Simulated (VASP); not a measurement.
# TiO2 (P-6m2) in VASP: single point with PBE

Aim: the single point of TiO2 with PBE.

All numbers are computed with VASP 6.6.1; they aren't measurements. Logs are shortened: lines on timing, memory, paths and dates and some standing lists are left out, and cuts for length are marked.

## (1) The cell of the first run

It takes space group P-6m2 (No. 187, hexagonal). The conventional cell has a = 2.882 Å, b = 2.882 Å, c = 6.021 Å, α = 90.00°, β = 90.00°, γ = 120.00°. Ti (site symmetry -6m2) has 6 O at 2.01 Å within 2.7 Å. O (site symmetry 3m) has 3 Ti at 2.01 Å and 1 O at 2.25 Å within 2.7 Å.

The cell was generated, and may not be a known phase.

## (2) Single point, PBE

INCAR

```
SYSTEM = TiO2
PREC = Accurate
ENCUT = 1340
EDIFF = 1E-6
ISMEAR = 0
SIGMA = 0.02
LREAL = .False.
LASPH = .True.
NELM = 120
ALGO = Normal
ISIF = 2
LWAVE = .False.
LCHARG = .True.
GGA = PE
LELF = .True.
LVHAR = .True.
NBANDS = 19
GGA_COMPAT = .False.
```

KPOINTS

```
Automatic mesh
0
Gamma
  12 12 6
  0 0 0
```

POSCAR

```
TiO2
1.0
    2.8820627593      0.0000000000      0.0000000000
   -1.4410313797      2.4959395649      0.0000000000
    0.0000000000      0.0000000000      6.0206687151
Ti O
1 2
Direct
    0.0000000000      0.0000000000      0.0000000000
    0.3333333333      0.6666666667      0.1871110900
    0.3333333333      0.6666666667      0.8128889100
```

Potentials or basis: VASP PAW PBE potentials, release 64 (Ti_sv, O_h).

Launch:

```sh
$ cat potpaw_PBE.64/Ti_sv/POTCAR potpaw_PBE.64/O_h/POTCAR > POTCAR
$ mpirun -np 1 vasp_std > vasp.out
```

OUTCAR:

```text
SYSTEM = TiO2
   PREC = Accurate
   ENCUT = 1340
   EDIFF = 1E-6
   ISMEAR = 0
   LREAL = .False.
   LASPH = .True.
   NELM = 120
   ISIF = 2
   GGA = PE

 ion  position               nearest neighbor table
   1  0.000  0.000  0.000-   2 2.01   3 2.01   2 2.01   3 2.01   2 2.01   3 2.01
   2  0.333  0.667  0.187-   1 2.01   1 2.01   1 2.01
   3  0.333  0.667  0.813-   1 2.01   1 2.01   1 2.01

  LATTYP: Found a hexagonal cell.
 ALAT       =     2.8820627593
 C/A-ratio  =     2.0890137439

  Lattice vectors:

 A1 = (   2.8820627593,   0.0000000000,   0.0000000000)
 A2 = (  -1.4410313797,   2.4959395649,   0.0000000000)
 A3 = (   0.0000000000,   0.0000000000,   6.0206687151)

Analysis of symmetry for initial positions (statically):
=====================================================================
 Subroutine PRICEL returns:
 Original cell was already a primitive cell.

 Routine SETGRP: Setting up the symmetry group for a
 hexagonal supercell.

 Subroutine GETGRP returns: Found 12 space group operations
 (whereof 12 operations were pure point group operations)
 out of a pool of 24 trial point group operations.

The static configuration has the point symmetry D_3h.

Analysis of symmetry for dynamics (positions and initial velocities):
=====================================================================
 Subroutine PRICEL returns:
 Original cell was already a primitive cell.

 Routine SETGRP: Setting up the symmetry group for a
 hexagonal supercell.

 Subroutine GETGRP returns: Found 12 space group operations
 (whereof 12 operations were pure point group operations)
 out of a pool of 24 trial point group operations.

The dynamic configuration has the point symmetry D_3h.

 Subroutine INISYM returns: Found 12 space group operations
 (whereof 12 operations are pure point group operations),
 and found     1 'primitive' translations

----------------------------------------------------------------------------------------

                                     Primitive cell

  volume of cell :      43.3094

  direct lattice vectors                    reciprocal lattice vectors
     2.882062759  0.000000000  0.000000000     0.346973707  0.200325363  0.000000000
    -1.441031380  2.495939565  0.000000000     0.000000000  0.400650727  0.000000000
     0.000000000  0.000000000  6.020668715     0.000000000  0.000000000  0.166094507

  length of vectors
     2.882062759  2.882062759  6.020668715     0.400650727  0.400650727  0.166094507

  position of ions in fractional coordinates (direct lattice)
     0.000000000  0.000000000  0.000000000
     0.333333333  0.666666667  0.187111090
     0.333333333  0.666666667  0.812888910

  ion indices of the primitive-cell ions
   primitive index   ion index
                 1           1
                 2           2
                 3           3

----------------------------------------------------------------------------------------

 KPOINTS: Automatic mesh

Automatic generation of k-mesh.
 Grid dimensions read from file:
 generate k-points for:   12   12    6

 Generating k-lattice:

  Cartesian coordinates                     Fractional coordinates (reciprocal lattice)
     0.028914476  0.016693780  0.000000000     0.083333333  0.000000000  0.000000000
     0.000000000  0.033387561  0.000000000     0.000000000  0.083333333  0.000000000
     0.000000000  0.000000000  0.027682418     0.000000000  0.000000000  0.166666667

  Length of vectors
     0.033387561  0.033387561  0.027682418

  Shift w.r.t. Gamma in fractional coordinates (k-lattice)
     0.000000000  0.000000000  0.000000000

 Subroutine IBZKPT returns following result:
 ===========================================

 Found     76 irreducible k-points:

 Following reciprocal coordinates:
            Coordinates               Weight
  0.000000  0.000000  0.000000      1.000000
  0.083333 -0.000000  0.000000      6.000000
  0.166667  0.000000  0.000000      6.000000
  0.250000  0.000000  0.000000      6.000000
  0.333333  0.000000  0.000000      6.000000
  0.416667 -0.000000  0.000000      6.000000
[... 16 lines left out ...]
  0.250000  0.000000  0.166667     12.000000
  0.333333  0.000000  0.166667     12.000000
 [... further k-points ...]
   k-points           NKPTS =     76   k-points in BZ     NKDIM =     76   number of bands    NBANDS=     19
   number of dos      NEDOS =    301   number of ions     NIONS =      3
   total plane-waves  NPLWV =  93312
   dimension x,y,z NGX =    36 NGY =   36 NGZ =   72
   dimension x,y,z NGXF=    72 NGYF=   72 NGZF=  144
   ions per type =               1   2
   NGX,Y,Z   is equivalent  to a cutoff of  20.77, 20.77, 19.88 a.u.
   NGXF,Y,Z  is equivalent  to a cutoff of  41.53, 41.53, 39.76 a.u.
 SYSTEM =  TiO2
   PREC   = accura    normal or accurate (medium, high low for compatibility)
   ISTART =      0    job   : 0-new  1-cont  2-samecut
   ICHARG =      2    charge: 1-file 2-atom 10-const
   ISPIN  =      1    spin polarized calculation?
   LNONCOLLINEAR =      F non collinear calculations
   LSORBIT =      F    spin-orbit coupling
   LASPH  =      T    aspherical Exc in radial PAW
   ENCUT  = 1340.0 eV  98.49 Ry    9.92 a.u.   8.60  8.60 17.97*2*pi/ulx,y,z
   NELM   =    120;   NELMIN=  2; NELMDL= -5     # of ELM steps
   EDIFF  = 0.1E-05   stopping-criterion for ELM
   LREAL  =      F    real-space projection
   EDIFFG = 0.1E-04   stopping-criterion for IOM
   NSW    =      0    number of steps for IOM
   IBRION =     -1    ionic relax: 0-MD 1-quasi-New 2-CG
   NFREE  =      0    steps in history (QN), initial steepest desc. (CG)
   ISIF   =      2    stress and relaxation
   ISYM   =      2    0-nonsym 1-usesym 2-fastsym
   POTIM  = 0.5000    time-step for ionic-motion
   TEBEG  =    0.0;   TEEND  =   0.0 temperature during run
   PSTRESS=    0.0 pullay stress
   NELECT =      24.0000    total number of electrons
   NUPDOWN=      -1.0000    fix difference up-down
   EMIN   =  10.00;   EMAX   =-10.00  energy-range for DOS
   EFERMI =   0.00;   METHOD = LEGACY
   ISMEAR =     0;   SIGMA  =   0.02  broadening in eV -4-tet -1-fermi 0-gaus
   EFERMI_NEDOS =   21; number of points for ismear=-14 and -15
   IALGO  =     38    algorithm
   IMIX   =      4    mixing-type and parameters
     AMIX     =   0.40;   BMIX     =  1.00
     AMIX_MAG =   1.60;   BMIX_MAG =  1.00
  volume/ion in A,a.u.               =      14.44        97.42
  Fermi-wavevector in a.u.,A,eV,Ry     =   1.344677  2.541070 24.601443  1.808155
  Thomas-Fermi vector in A             =   2.472651
   LORBIT       =      0    0 simple, 1 ext, 2 COOP (PROOUT), +10 PAW based schemes
   GGA     = PE    functional components
   LHFCALC =     F    Hartree Fock is set to
   AEXX    =    0.0000 exact exchange contribution
   IVDW    =     0    specifies the selected vdW correction
   LEPSILON=     F    determine dielectric tensor
   LRPA    =     F    only Hartree local field effects (RPA)
 non-spin polarized calculation
 Gauss-broadening in eV      SIGMA  =   0.02
  energy-cutoff  :     1340.00
  volume of cell :       43.31
 maximum number of plane-waves:      4872
 NGX is ok and might be reduce to    36

 number of electron      24.0000001 magnetization

 Free energy of the ion-electron system (eV)
  ---------------------------------------------------
  ext. energy  EPLUGINS =         0.00000000
  ---------------------------------------------------
  free energy    TOTEN  =       -25.17701019 eV

  energy without entropy =      -25.17701019  energy(sigma->0) =      -25.17701019

 E-fermi :   1.6081     XC(G=0):  -9.1091

 val. band max:        1.4307401123   @ k =   0.1667   0.0833   0.0000
 cond. band min:       2.5176719259   @ k =   0.2500   0.2500   0.0000
 fundamental gap:      1.0869318137
 Fermi energy:         1.6081432062

 k-point     1 :       0.0000    0.0000    0.0000
  band No.  band energies     occupation
      1     -55.4525      2.00000
      2     -31.6325      2.00000
      3     -31.4260      2.00000
      4     -31.4260      2.00000
      5     -16.6113      2.00000
      6     -14.7866      2.00000
[... 11 lines left out ...]
     18       7.7054      0.00000
     19      11.2536      0.00000

 k-point     2 :       0.0833   -0.0000    0.0000
  band No.  band energies     occupation
      1     -55.4457      2.00000
      2     -31.6209      2.00000
      3     -31.4759      2.00000
      4     -31.4357      2.00000
      5     -16.5369      2.00000
      6     -14.7950      2.00000
[... 11 lines left out ...]
     18       8.0418      0.00000
     19      11.4365      0.00000

 k-point     3 :       0.1667    0.0000    0.0000
  band No.  band energies     occupation
      1     -55.4271      2.00000
      2     -31.6103      2.00000
      3     -31.5890      2.00000
      4     -31.4621      2.00000
      5     -16.3360      2.00000
      6     -14.8180      2.00000
[... 11 lines left out ...]
     18       8.9061      0.00000
     19      11.9491      0.00000

 k-point     4 :       0.2500    0.0000    0.0000
  band No.  band energies     occupation
      1     -55.4015      2.00000
      2     -31.7894      2.00000
      3     -31.5452      2.00000
      4     -31.4978      2.00000
      5     -16.0666      2.00000
      6     -14.8495      2.00000
[... 407 lines left out ...]
     18       9.0244      0.00000
     19      11.6378      0.00000

 k-point    23 :       0.2500    0.0000    0.1667
  band No.  band energies     occupation
      1     -55.4015      2.00000
      2     -31.7894      2.00000
      3     -31.5452      2.00000
      4     -31.4979      2.00000
      5     -16.0644      2.00000
      6     -14.8528      2.00000
[... 11 lines left out ...]
     18      10.1820      0.00000
     19      12.4219      0.00000

 k-point    24 :       0.3333    0.0000    0.1667
  band No.  band energies     occupation
      1     -55.3759      2.00000
      2     -31.9639      2.00000
      3     -31.5334      2.00000
      4     -31.5010      2.00000
      5     -15.8012      2.00000
      6     -14.8839      2.00000
[... 11 lines left out ...]
     18      11.4177      0.00000
     19      13.2795      0.00000

 [... further k-points ...]

------------------------ aborting loop because EDIFF is reached ----------------------------------------

  FORCE on cell =-STRESS in cart. coord.  units (eV):
  Direction    XX          YY          ZZ          XY          YZ          ZX
  --------------------------------------------------------------------------------------
  -------------------------------------------------------------------------------------
  Total        0.0775809      0.0775809      0.0962643     -0.0000000     -0.0000000      0.0000000
  in kB        2.8700068      2.8700068      3.5611775     -0.0000000     -0.0000000      0.0000000
  external PRESSURE =       3.1003970 kB  Pullay stress =       0.0000000 kB

 VOLUME and BASIS-vectors are now :
 -----------------------------------------------------------------------------
  energy-cutoff  :     1340.00
  volume of cell :       43.31
      direct lattice vectors                 reciprocal lattice vectors
     2.882062759  0.000000000  0.000000000     0.346973707  0.200325363  0.000000000
    -1.441031380  2.495939565  0.000000000     0.000000000  0.400650727  0.000000000
     0.000000000  0.000000000  6.020668715     0.000000000  0.000000000  0.166094507

 POSITION                                       TOTAL-FORCE (eV/Angst)
 -----------------------------------------------------------------------------------
      0.00000      0.00000      0.00000        -0.000000      0.000000      0.000000
     -0.00000      1.66396      1.12653        -0.000000     -0.000000      0.063311
     -0.00000      1.66396      4.89413         0.000000      0.000000     -0.063311
 -----------------------------------------------------------------------------------
    total drift:                                0.000001     -0.000000     -0.000000

  FREE ENERGIE OF THE ION-ELECTRON SYSTEM (eV)
  ---------------------------------------------------
  free  energy   TOTEN  =       -25.1770101913 eV

  energy  without entropy=      -25.1770101913  energy(sigma->0) =      -25.17701019
```

Wall time 3.3 min (1 thread of Intel Xeon Platinum 8259CL at 2.50GHz (Skylake/Cascade Lake), shared host); peak memory 0.44 GiB.

What came out:

```yaml
Free_energy: -25.1770 eV
Pressure: 0.3 GPa
Largest_force: 0.063 eV/Å
Band_gap_on_the_k_mesh: 1.09 eV (least direct gap 1.31 eV)
```

Forces on the atoms (eV/Å):
```
Ti   0.000  0.000  0.000
O    0.000  0.000  0.063
O    0.000  0.000 -0.063
```
